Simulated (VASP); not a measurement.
# NbRu (Pm-3m) in VASP: a series of runs

Runs on NbRu. Level: LDA. Tasks: relaxation of cell and atoms, single point.

Program: VASP 6.6.1. These are calculated values, not measurements. Logs are shortened: lines on timing, memory, paths and dates and some standing lists are left out, and cuts for length are marked.

## Step 1: The cell of the first run

The structure is cubic, space group Pm-3m (No. 221). Conventional cell: a = 3.184 Å, b = 3.184 Å, c = 3.184 Å, α = 90.00°, β = 90.00°, γ = 90.00°. Within 3.6 Å of Nb (site symmetry m-3m) lie 8 Ru at 2.76 Å and 6 Nb at 3.18 Å. Within 3.6 Å of Ru (site symmetry m-3m) lie 8 Nb at 2.76 Å and 6 Ru at 3.18 Å.

## Step 2: Relaxation of cell and atoms, LDA

File INCAR:

```
SYSTEM = NbRu
  PREC = Accurate
  ENCUT = 600
  EDIFF = 1E-7
  ISMEAR = 0
  SIGMA = 0.1
  LREAL = .False.
  LASPH = .True.
  NELM = 100
  ALGO = Normal
  ISIF = 3
  LWAVE = .False.
  LCHARG = .False.
  GGA = CA
  IBRION = 2
  NSW = 100
  EDIFFG = -0.05
```

File KPOINTS:

```
Automatic mesh
0
Gamma
  6 6 6
  0 0 0
```

File POSCAR:

```
NbRu
1.0
    3.1840000000      0.0000000000      0.0000000000
    0.0000000000      3.1840000000      0.0000000000
    0.0000000000      0.0000000000      3.1840000000
Nb Ru
1 1
Direct
    0.0000000000      0.0000000000      0.0000000000
    0.5000000000      0.5000000000      0.5000000000
```

Potentials or basis: VASP PAW LDA potentials, release 64 (Nb_sv, Ru_pv).

The run is started by

```
$ cat potpaw_LDA.64/Nb_sv/POTCAR potpaw_LDA.64/Ru_pv/POTCAR > POTCAR
$ mpirun -np 1 vasp_std > vasp.out
```

OUTCAR:

```text
SYSTEM = NbRu
   PREC = Accurate
   ENCUT = 600
   EDIFF = 1E-7
   ISMEAR = 0
   LREAL = .False.
   LASPH = .True.
   NELM = 100
   ISIF = 3
   GGA = CA
   IBRION = 2
   NSW = 100
   EDIFFG = -0.05

 ion  position               nearest neighbor table
   1  0.000  0.000  0.000-   2 2.76   2 2.76   2 2.76   2 2.76   2 2.76   2 2.76   2 2.76   2 2.76

   2  0.500  0.500  0.500-   1 2.76   1 2.76   1 2.76   1 2.76   1 2.76   1 2.76   1 2.76   1 2.76

  LATTYP: Found a simple cubic cell.
 ALAT       =     3.1840000000

  Lattice vectors:

 A1 = (   3.1840000000,   0.0000000000,   0.0000000000)
 A2 = (   0.0000000000,   3.1840000000,   0.0000000000)
 A3 = (   0.0000000000,   0.0000000000,   3.1840000000)

Analysis of symmetry for initial positions (statically):
=====================================================================
 Subroutine PRICEL returns:
 Original cell was already a primitive cell.

 Routine SETGRP: Setting up the symmetry group for a
 simple cubic supercell.

 Subroutine GETGRP returns: Found 48 space group operations
 (whereof 48 operations were pure point group operations)
 out of a pool of 48 trial point group operations.

The static configuration has the point symmetry O_h .

Analysis of symmetry for dynamics (positions and initial velocities):
=====================================================================
 Subroutine PRICEL returns:
 Original cell was already a primitive cell.

 Routine SETGRP: Setting up the symmetry group for a
 simple cubic supercell.

 Subroutine GETGRP returns: Found 48 space group operations
 (whereof 48 operations were pure point group operations)
 out of a pool of 48 trial point group operations.

The dynamic configuration has the point symmetry O_h .

 Subroutine INISYM returns: Found 48 space group operations
 (whereof 48 operations are pure point group operations),
 and found     1 'primitive' translations

----------------------------------------------------------------------------------------

                                     Primitive cell

  volume of cell :      32.2789

  direct lattice vectors                    reciprocal lattice vectors
     3.184000000  0.000000000  0.000000000     0.314070352  0.000000000  0.000000000
     0.000000000  3.184000000  0.000000000     0.000000000  0.314070352  0.000000000
     0.000000000  0.000000000  3.184000000     0.000000000  0.000000000  0.314070352

  length of vectors
     3.184000000  3.184000000  3.184000000     0.314070352  0.314070352  0.314070352

[... 66 lines left out ...]
   PREC   = accura    normal or accurate (medium, high low for compatibility)
   ISTART =      0    job   : 0-new  1-cont  2-samecut
   ICHARG =      2    charge: 1-file 2-atom 10-const
   ISPIN  =      1    spin polarized calculation?
   LNONCOLLINEAR =      F non collinear calculations
   LSORBIT =      F    spin-orbit coupling
   LASPH  =      T    aspherical Exc in radial PAW
   ENCUT  =  600.0 eV  44.10 Ry    6.64 a.u.   6.36  6.36  6.36*2*pi/ulx,y,z
   NELM   =    100;   NELMIN=  2; NELMDL= -5     # of ELM steps
   EDIFF  = 0.1E-06   stopping-criterion for ELM
   LREAL  =      F    real-space projection
   EDIFFG = -.5E-01   stopping-criterion for IOM
   NSW    =    100    number of steps for IOM
   IBRION =      2    ionic relax: 0-MD 1-quasi-New 2-CG
   NFREE  =      1    steps in history (QN), initial steepest desc. (CG)
   ISIF   =      3    stress and relaxation
   ISYM   =      2    0-nonsym 1-usesym 2-fastsym
   POTIM  = 0.5000    time-step for ionic-motion
   TEBEG  =    0.0;   TEEND  =   0.0 temperature during run
   PSTRESS=    0.0 pullay stress
   NELECT =      27.0000    total number of electrons
   NUPDOWN=      -1.0000    fix difference up-down
   EMIN   =  10.00;   EMAX   =-10.00  energy-range for DOS
   EFERMI =   0.00;   METHOD = LEGACY
   ISMEAR =     0;   SIGMA  =   0.10  broadening in eV -4-tet -1-fermi 0-gaus
   EFERMI_NEDOS =   21; number of points for ismear=-14 and -15
   IALGO  =     38    algorithm
   IMIX   =      4    mixing-type and parameters
     AMIX     =   0.40;   BMIX     =  1.00
     AMIX_MAG =   1.60;   BMIX_MAG =  1.00
  volume/ion in A,a.u.               =      16.14       108.91
  Fermi-wavevector in a.u.,A,eV,Ry     =   1.542492  2.914888 32.372107  2.379283
  Thomas-Fermi vector in A             =   2.648289
   LORBIT       =      0    0 simple, 1 ext, 2 COOP (PROOUT), +10 PAW based schemes
   GGA     = CA    functional components
   LHFCALC =     F    Hartree Fock is set to
   AEXX    =    0.0000 exact exchange contribution
   IVDW    =     0    specifies the selected vdW correction
   LEPSILON=     F    determine dielectric tensor
   LRPA    =     F    only Hartree local field effects (RPA)
 conjugate gradient relaxation of ions
 non-spin polarized calculation
 Gauss-broadening in eV      SIGMA  =   0.10
  energy-cutoff  :      600.00
  volume of cell :       32.28
 maximum number of plane-waves:      1108
 NGX is ok and might be reduce to    28

--------------------------------------- Ionic step        1  -------------------------------------------

 number of electron      27.0000003 magnetization

 Free energy of the ion-electron system (eV)
  ---------------------------------------------------
  ext. energy  EPLUGINS =         0.00000000
  ---------------------------------------------------
  free energy    TOTEN  =       -22.13400576 eV

  energy without entropy =      -22.11744774  energy(sigma->0) =      -22.12572675

------------------------ aborting loop because EDIFF is reached ----------------------------------------

  FORCE on cell =-STRESS in cart. coord.  units (eV):
  Direction    XX          YY          ZZ          XY          YZ          ZX
  --------------------------------------------------------------------------------------
  -------------------------------------------------------------------------------------
  Total       -2.7517199     -2.7517199     -2.7517199     -0.0000000      0.0000000      0.0000000
  in kB     -136.5826794   -136.5826794   -136.5826794     -0.0000000      0.0000000      0.0000000
  external PRESSURE =    -136.5826794 kB  Pullay stress =       0.0000000 kB
[... 95 lines left out ...]
--------------------------------------- Ionic step        4  -------------------------------------------

 number of electron      26.9999998 magnetization

 Free energy of the ion-electron system (eV)
  ---------------------------------------------------
  ext. energy  EPLUGINS =         0.00000000
  ---------------------------------------------------
  free energy    TOTEN  =       -22.21440908 eV

  energy without entropy =      -22.19716708  energy(sigma->0) =      -22.20578808

 E-fermi :  13.0536     XC(G=0): -13.6487

 val. band max:       13.0110970636   @ k =   0.5000   0.3333   0.0000
 cond. band min:      13.1056312413   @ k =   0.3333   0.3333   0.0000
 fundamental gap:      0.0945341778
 Fermi energy:        13.0535515402

 k-point     1 :       0.0000    0.0000    0.0000
  band No.  band energies     occupation
      1     -42.1700      2.00000
      2     -29.9052      2.00000
      3     -29.9052      2.00000
      4     -29.9052      2.00000
      5     -18.1827      2.00000
      6     -18.1827      2.00000
[... 418 lines left out ...]
  FREE ENERGIE OF THE ION-ELECTRON SYSTEM (eV)
  ---------------------------------------------------
  free  energy   TOTEN  =       -22.2144090778 eV

  energy  without entropy=      -22.1971670765  energy(sigma->0) =      -22.20578808

 reached required accuracy - stopping structural energy minimisation
```

CONTCAR:

```text
NbRu
   1.00000000000000
     3.1244468970426409   -0.0000000000000000    0.0000000000000000
    -0.0000000000000000    3.1244468970426409   -0.0000000000000000
     0.0000000000000000    0.0000000000000000    3.1244468970426409
  Nb              Ru
     1     1
Direct
     0.0000000000000000    0.0000000000000000    0.0000000000000000
     0.5000000000000000    0.5000000000000000    0.5000000000000000

  0.00000000E+00  0.00000000E+00  0.00000000E+00
  0.00000000E+00  0.00000000E+00  0.00000000E+00
```

Run time: 31 s. Hardware: 1 thread of Intel Xeon 6975P-C (Granite Rapids), shared host; peak memory 0.15 GiB.

What came out:

```yaml
Free_energy: -22.2144 eV
Relaxed_volume: 15.25 Å³/atom
Relaxed_cell: a = 3.124 Å, b = 3.124 Å, c = 3.124 Å, α = 90.00°, β = 90.00°, γ = 90.00°
Space_group_after_relaxing_to_0.1_Å: Pm-3m (No. 221)
Energy_gained_by_relaxing: 40.2 meV/atom
Ionic_steps: 4
Pressure_after_relaxing: -0.1 GPa
Band_gap_on_the_k_mesh: zero (an odd number of electrons rules out a gap without spin polarisation)
```

Step by step:
| step | energy change (eV) | largest force (eV/Å) | pressure (GPa) | volume (Å³) |
| --- | --- | --- | --- | --- |
| 1 | 0.0000 | 0.0000 | -13.66 | 32.28 |
| 2 | 0.5448 | 0.0000 | 53.35 | 26.27 |
| 3 | -0.0801 | 0.0000 | -1.01 | 30.60 |
| 4 | -0.0804 | 0.0000 | -0.15 | 30.50 |

Final structure:
```cif
data_structure
_symmetry_space_group_name_H-M 'P 1'
_symmetry_Int_Tables_number 1
_cell_length_a 3.1244
_cell_length_b 3.1244
_cell_length_c 3.1244
_cell_angle_alpha 90.000
_cell_angle_beta 90.000
_cell_angle_gamma 90.000
_cell_volume 30.50
loop_
_atom_site_label
_atom_site_type_symbol
_atom_site_fract_x
_atom_site_fract_y
_atom_site_fract_z
_atom_site_occupancy
Nb1 Nb 0.00000 0.00000 0.00000 1
Ru1 Ru 0.50000 0.50000 0.50000 1
```

## Step 3: Single point, LDA

This run uses another cell than the first one, of 15.22 Å³/atom.

File INCAR:

```
SYSTEM = NbRu
PREC = Accurate
ENCUT = 520
EDIFF = 1E-6
ISMEAR = -1
SIGMA = 0.15
LREAL = .False.
LASPH = .True.
NELM = 100
ALGO = Normal
ISIF = 2
LWAVE = .False.
LCHARG = .True.
GGA = CA
LELF = .True.
LVHAR = .True.
NBANDS = 20
```

File KPOINTS:

```
Automatic mesh
0
Gamma
  14 14 14
  0 0 0
```

File POSCAR:

```
NbRu
1.0
    3.1221951544      0.0000000000      0.0000000000
    0.0000000000      3.1221951544      0.0000000000
    0.0000000000      0.0000000000      3.1221951544
Nb Ru
1 1
Direct
    0.0000000000      0.0000000000      0.0000000000
    0.5000000000      0.5000000000      0.5000000000
```

Potentials or basis: VASP PAW LDA potentials, release 64 (Nb_sv, Ru_pv).

The run is started by

```
$ cat potpaw_LDA.64/Nb_sv/POTCAR potpaw_LDA.64/Ru_pv/POTCAR > POTCAR
$ mpirun -np 1 vasp_std > vasp.out
```

OUTCAR:

```text
SYSTEM = NbRu
   PREC = Accurate
   ENCUT = 520
   EDIFF = 1E-6
   ISMEAR = -1
   LREAL = .False.
   LASPH = .True.
   NELM = 100
   ISIF = 2
   GGA = CA

 ion  position               nearest neighbor table
   1  0.000  0.000  0.000-   2 2.70   2 2.70   2 2.70   2 2.70   2 2.70   2 2.70   2 2.70   2 2.70

   2  0.500  0.500  0.500-   1 2.70   1 2.70   1 2.70   1 2.70   1 2.70   1 2.70   1 2.70   1 2.70

  LATTYP: Found a simple cubic cell.
 ALAT       =     3.1221951544

  Lattice vectors:

 A1 = (   3.1221951544,   0.0000000000,   0.0000000000)
 A2 = (   0.0000000000,   3.1221951544,   0.0000000000)
 A3 = (   0.0000000000,   0.0000000000,   3.1221951544)

Analysis of symmetry for initial positions (statically):
=====================================================================
 Subroutine PRICEL returns:
 Original cell was already a primitive cell.

 Routine SETGRP: Setting up the symmetry group for a
 simple cubic supercell.

 Subroutine GETGRP returns: Found 48 space group operations
 (whereof 48 operations were pure point group operations)
 out of a pool of 48 trial point group operations.

The static configuration has the point symmetry O_h .

Analysis of symmetry for dynamics (positions and initial velocities):
=====================================================================
 Subroutine PRICEL returns:
 Original cell was already a primitive cell.

 Routine SETGRP: Setting up the symmetry group for a
 simple cubic supercell.

 Subroutine GETGRP returns: Found 48 space group operations
 (whereof 48 operations were pure point group operations)
 out of a pool of 48 trial point group operations.

The dynamic configuration has the point symmetry O_h .

 Subroutine INISYM returns: Found 48 space group operations
 (whereof 48 operations are pure point group operations),
 and found     1 'primitive' translations

[... 110 lines left out ...]
   EFERMI_NEDOS =   21; number of points for ismear=-14 and -15
   IALGO  =     38    algorithm
   IMIX   =      4    mixing-type and parameters
     AMIX     =   0.40;   BMIX     =  1.00
     AMIX_MAG =   1.60;   BMIX_MAG =  1.00
  volume/ion in A,a.u.               =      15.22       102.69
  Fermi-wavevector in a.u.,A,eV,Ry     =   1.573027  2.972589 33.666424  2.474412
  Thomas-Fermi vector in A             =   2.674373
   LORBIT       =      0    0 simple, 1 ext, 2 COOP (PROOUT), +10 PAW based schemes
   GGA     = CA    functional components
   LHFCALC =     F    Hartree Fock is set to
   AEXX    =    0.0000 exact exchange contribution
   IVDW    =     0    specifies the selected vdW correction
   LEPSILON=     F    determine dielectric tensor
   LRPA    =     F    only Hartree local field effects (RPA)
 non-spin polarized calculation
  energy-cutoff  :      520.00
  volume of cell :       30.44
 maximum number of plane-waves:       840
 NGX is ok and might be reduce to    24

 number of electron      26.9999997 magnetization

 Free energy of the ion-electron system (eV)
  ---------------------------------------------------
  ext. energy  EPLUGINS =         0.00000000
  ---------------------------------------------------
  free energy    TOTEN  =       -22.33104248 eV

  energy without entropy =      -22.14131380  energy(sigma->0) =      -22.23617814

 E-fermi :  13.0652     XC(G=0): -13.6573

 val. band max:       13.0604585239   @ k =   0.5000   0.2857   0.0714
 cond. band min:      13.0660478590   @ k =   0.4286   0.2857   0.0714
 fundamental gap:      0.0055893351
 Fermi energy:        13.0651649108

 k-point     1 :       0.0000    0.0000    0.0000
  band No.  band energies     occupation
      1     -42.0943      2.00000
      2     -29.8462      2.00000
      3     -29.8462      2.00000
      4     -29.8462      2.00000
      5     -18.1096      2.00000
      6     -18.1096      2.00000
[... 541 lines left out ...]
     19      18.7681      0.00000
     20      23.1633      0.00000

 [... further k-points ...]

------------------------ aborting loop because EDIFF is reached ----------------------------------------

  FORCE on cell =-STRESS in cart. coord.  units (eV):
  Direction    XX          YY          ZZ          XY          YZ          ZX
  --------------------------------------------------------------------------------------
  -------------------------------------------------------------------------------------
  Total        0.0318178      0.0318178      0.0318178      0.0000000      0.0000000     -0.0000000
  in kB        1.6749473      1.6749473      1.6749473      0.0000000      0.0000000     -0.0000000
  external PRESSURE =       1.6749473 kB  Pullay stress =       0.0000000 kB

 VOLUME and BASIS-vectors are now :
 -----------------------------------------------------------------------------
  energy-cutoff  :      520.00
  volume of cell :       30.44
      direct lattice vectors                 reciprocal lattice vectors
     3.122195154  0.000000000  0.000000000     0.320287474  0.000000000  0.000000000
     0.000000000  3.122195154  0.000000000     0.000000000  0.320287474  0.000000000
     0.000000000  0.000000000  3.122195154     0.000000000  0.000000000  0.320287474

 POSITION                                       TOTAL-FORCE (eV/Angst)
 -----------------------------------------------------------------------------------
      0.00000      0.00000      0.00000         0.000000      0.000000      0.000000
      1.56110      1.56110      1.56110         0.000000      0.000000      0.000000
 -----------------------------------------------------------------------------------
    total drift:                                0.000000      0.000000     -0.000000

  FREE ENERGIE OF THE ION-ELECTRON SYSTEM (eV)
  ---------------------------------------------------
  free  energy   TOTEN  =       -22.3310424783 eV

  energy  without entropy=      -22.1413137971  energy(sigma->0) =      -22.23617814
```

Wall time 28 s (1 thread of Intel Xeon 6975P-C (Granite Rapids), shared host); peak memory 0.18 GiB.

What came out:

| Item | Value |
| --- | --- |
| Free energy | -22.3310 eV |
| Pressure | 0.2 GPa |
| Band gap on the k mesh | zero (an odd number of electrons rules out a gap without spin polarisation) |

## Step 4: Relaxation of cell and atoms, LDA

This run uses another cell than the first one, of 15.18 Å³/atom.

File INCAR:

```
  PREC = Accurate
  ENCUT = 600
  EDIFF = 1E-6
  ISMEAR = -1
  SIGMA = 0.15
  LREAL = F
  LASPH = T
  NELM = 100
  ALGO = Normal
  ISIF = 3
  LWAVE = F
  LCHARG = F
  GGA = CA
  IBRION = 2
  NSW = 80
  EDIFFG = -0.001
```

File KPOINTS:

```
Automatic mesh
0
Gamma
  14 14 14
```

File POSCAR:

```
NbRu
1.0
    3.1193899026      0.0000000000      0.0000000000
    0.0000000000      3.1193899026      0.0000000000
    0.0000000000      0.0000000000      3.1193899026
Nb Ru
1 1
Direct
    0.0000000000      0.0000000000      0.0000000000
    0.5000000000      0.5000000000      0.5000000000
```

The run is started by

```
$ cat potpaw_LDA.64/Nb_sv/POTCAR potpaw_LDA.64/Ru_pv/POTCAR > POTCAR
$ mpirun -np 1 vasp_std > vasp.out
```

Wall time 1.7 min (1 thread of Intel Xeon 6975P-C (Granite Rapids), shared host); peak memory 0.21 GiB.

It converged, with:

* Free energy: -22.3310 eV
* Relaxed volume: 15.23 Å³/atom
* Relaxed cell: a = 3.123 Å, b = 3.123 Å, c = 3.123 Å, α = 90.00°, β = 90.00°, γ = 90.00°
* Space group after relaxing (to 0.1 Å): Pm-3m (No. 221)
* Energy gained by relaxing: 0.2 meV/atom
* Ionic steps: 3
* Pressure after relaxing: 0.0 GPa
* Band gap on the k mesh: zero (an odd number of electrons rules out a gap without spin polarisation)

Step by step:
```csv
step,energy change (eV),largest force (eV/Å),pressure (GPa),volume (Å³)
1,0.0000,0.0000,0.96,30.35
2,0.0018,0.0000,-2.41,30.75
3,-0.0004,0.0000,0.00,30.47
```

Final structure:
```yaml
crystal:
  lattice:
    - [3.12327, 0.00000, 0.00000]
    - [0.00000, 3.12327, 0.00000]
    - [0.00000, 0.00000, 3.12327]
  atoms:
    - { symbol: Nb, position: [0.00000, 0.00000, 0.00000] }
    - { symbol: Ru, position: [0.50000, 0.50000, 0.50000] }
```

Levels at points of the mesh, in eV from the Fermi level:
| k point | band 10 | band 11 | band 12 | band 13 | band 14 | band 15 | band 16 | band 17 |
| --- | --- | --- | --- | --- | --- | --- | --- | --- |
| (0.00, 0.00, 0.00) | -6.05 | -2.38 | -2.38 | -2.38 | 0.93 | 0.93 | 3.72 | 3.72 |
| (0.50, 0.00, 0.00) | -4.00 | -2.50 | -2.26 | -2.26 | -1.30 | -0.24 | -0.24 | 1.19 |
| (0.50, 0.50, 0.00) | -4.15 | -4.15 | -0.20 | 0.17 | 1.30 | 1.30 | 1.48 | 3.49 |
| (0.50, 0.50, 0.50) | -3.52 | -2.98 | -2.98 | -2.98 | -0.12 | -0.12 | 3.65 | 3.65 |

## Step 5: Summary

```tsv
task	cell	k mesh	cutoff (eV)	smearing	gap on the mesh (eV)	pressure (GPa)	relaxed volume (Å³/atom)
relaxation of cell and atoms	relaxed from a = 3.184 Å, 2 atoms	6 × 6 × 6	600	gaussian 0.1 eV	none	-0.1	15.25
single point	a = 3.122 Å, 2 atoms	14 × 14 × 14	520	fermi-dirac 0.15 eV	none	0.2	-
relaxation of cell and atoms	relaxed from a = 3.119 Å, 2 atoms	14 × 14 × 14	600	fermi-dirac 0.15 eV	none	0.0	15.23
```

Alike in all rows: level LDA; potentials or basis VASP PAW LDA potentials, release 64 (Nb_sv, Ru_pv); no spin polarisation.

Absolute energies hang on the potentials; compare differences alone.

The gap in the log of VASP goes by the Fermi energy; the results here count the filled bands.